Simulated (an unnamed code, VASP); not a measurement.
## One calculation of La, two programs

```
CELL_PARAMETERS angstrom
3.81149 0.00000 0.00000
-1.90574 3.30085 0.00000
0.00000 0.00000 6.16953
ATOMIC_POSITIONS crystal
La 0.33333 0.66667 0.25000
La 0.66667 0.33333 0.75000
```

Change from the starting cell: volume scaled by 1.05, PAW files.

Alike in both runs: task electric field gradients; functional PBE; k mesh 11 × 11 × 6; occupations fermi-dirac, width 0.05 eV; no spin polarisation.

|  | VASP | unnamed code |
| --- | --- | --- |
| version | VASP 6.6.1 | unnamed code |
| potentials or method | VASP PAW PBE potentials, release 64 (La) | PAW with the unnamed code's default frozen-core files, scalar-relativistic |
| plane-wave cutoff (eV) | 520 | 420 |
| valence electrons in the cell | 22 | 22 |

```csv
,VASP,unnamed code,unnamed code less VASP
pressure (GPa),-0.7,-0.8,-0.06
"traceless stress, the component that is largest in VASP (GPa)",-0.21,-0.21,-0.009
size of Vzz on the site where it differs most (V/Å²),11.0,9.6,-1.35
```

The functional is the same, so the differences come from potentials, cutoffs and numerics.

Neither program's run includes spin-orbit coupling.

Time and hardware:

|  | VASP | unnamed code |
| --- | --- | --- |
| wall time | not given | 7 s |
| run on | 1 core | 1 thread |
| processor | Intel Xeon Platinum 8375C (Ice Lake) | Arm Neoverse V1 |
| launch command | `mpirun -np 1 vasp_std > vasp.out` | `dft run input.yaml --threads 1 --pin off --max-ram 2048MiB --backend cpu --events-out ev --progress --plain --runs-dir out` |

Each run was timed once on a shared host, so it is rough. A run may also have computed things that aren't shown. The unnamed code was a development build. These times show the scale of the cost.
